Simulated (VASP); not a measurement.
Set up this calculation in VASP 6.6.1, as the native input.

- Task: single point
- Functional: LDA
- Potentials or basis: VASP PAW LDA potentials, release 64 (Al, Pt)
- Cutoff: 500 eV
- k mesh: 13 × 13 × 13
- Occupations: methfessel-paxton, width 0.15 eV
- Spin: no spin polarisation
- Dipole correction: no
- Further INCAR settings: ALGO = Normal; EDIFF = 1e-06; NBANDS = 14

The structure of AlPt lies in POSCAR:

```
AlPt
1.0
    3.0385862847      0.0000000000      0.0000000000
    0.0000000000      3.0385862847      0.0000000000
    0.0000000000      0.0000000000      3.0385862847
Al Pt
1 1
Direct
    0.0000000000      0.0000000000      0.0000000000
    0.5000000000      0.5000000000      0.5000000000
```

The input as run:

INCAR

```
SYSTEM = AlPt
PREC     = Accurate       ! precision mode
ENCUT    = 500            ! plane-wave cutoff, eV
EDIFF    = 1E-6           ! SCF threshold, eV
ISMEAR   = 1              ! smearing method
SIGMA    = 0.15           ! smearing width, eV
LREAL    = .FALSE.        ! projectors in reciprocal space
LASPH    = .TRUE.         ! aspherical terms in the spheres
NELM     = 120            ! most SCF steps
ALGO     = Normal         ! electronic algorithm
ISIF     = 2              ! what is computed and relaxed
LWAVE    = .FALSE.        ! write WAVECAR
LCHARG   = .TRUE.         ! write CHGCAR
LELF     = .TRUE.         ! ELF
LVHAR    = .TRUE.       
NBANDS   = 14             ! bands
GGA_COMPAT= .FALSE.
```

KPOINTS

```
Automatic mesh
0
G
  13 13 13
  0 0 0
```

Potentials or basis: VASP PAW LDA potentials, release 64 (Al, Pt).

Command:

```console
$ cat potpaw_LDA.64/Al/POTCAR potpaw_LDA.64/Pt/POTCAR > POTCAR
$ mpirun -np 1 vasp_std > vasp.out
```

It gave:

The pressure is 0.7 GPa and the band gap on the k mesh is zero (an odd number of electrons rules out a gap without spin polarisation).

Caveat: spin-orbit coupling is left out, which moves the levels of the heavy elements.

Run time: 22 s on 1 thread of Intel Xeon 8481C, with other jobs on the host, peak memory 0.15 GiB.
